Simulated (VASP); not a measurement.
Wanted: the native input for a VASP 6.6.1 run.

| Item | Value |
| --- | --- |
| Task | single point |
| Functional | PBE |
| Potentials or basis | VASP PAW PBE potentials, release 64 (Si, Co) |
| Cutoff | 520 eV |
| k mesh | 12 × 12 × 1 |
| Occupations | methfessel-paxton, width 0.1 eV |
| Spin | no spin polarisation |
| Dipole correction | yes |
| Further INCAR settings | ALGO = Normal; EDIFF = 1e-06; NBANDS = 26; NELMDL = -8 |

The structure of CoSi2 (w_r1.pb) lies in POSCAR:

```
CoSi2
1.0
    3.6174699773      0.0000000000      0.0000000000
   -1.8087349886      3.1328208978      0.0000000000
    0.0000000000      0.0000000000     26.3524331396
Si Co
4 2
Direct
    0.0000000000      1.0000000000      0.6417935613
    0.3333333333      0.6666666667      0.7049032771
    0.6666666667      0.3333333333      0.7606246660
    0.0000000000      1.0000000000      0.8237455119
    0.6666666667      0.3333333333      0.6711077689
    0.3333333333      0.6666666667      0.7944365664
```

One way to write it, as run:

INCAR

```
SYSTEM = CoSi2
ALGO = Normal
DIPOL = 0.5 0.5 0.733
EDIFF = 1E-6
ENCUT = 520
GGA = PE
GGA_COMPAT = .FALSE.
IDIPOL = 3
ISIF = 2
ISMEAR = 1
LASPH = .TRUE.
LCHARG = .TRUE.
LDIPOL = .TRUE.
LELF = .TRUE.
LREAL = .FALSE.
LVACPOTAV = .TRUE.
LVHAR = .TRUE.
LWAVE = .FALSE.
NBANDS = 26
NELM = 120
NELMDL = -8
PREC = Accurate
SIGMA = 0.1
```

KPOINTS

```
k-points
0
G
  12 12 1
  0 0 0
```

Potentials or basis: VASP PAW PBE potentials, release 64 (Si, Co).

The run is started by

```sh
$ cat potpaw_PBE.64/Si/POTCAR potpaw_PBE.64/Co/POTCAR > POTCAR
$ mpirun -np 1 vasp_std > vasp.out
```

It gave:

| Property | Result |
| --- | --- |
| Largest force | 0.015 eV/Å |
| Band gap on the k mesh | zero (band 17 reaches 0.85 eV, above the bottom of band 18 at -1.54 eV) |

It took 11 min on 1 thread of AMD EPYC 7R13, on a shared host, peak memory 0.4 GiB.
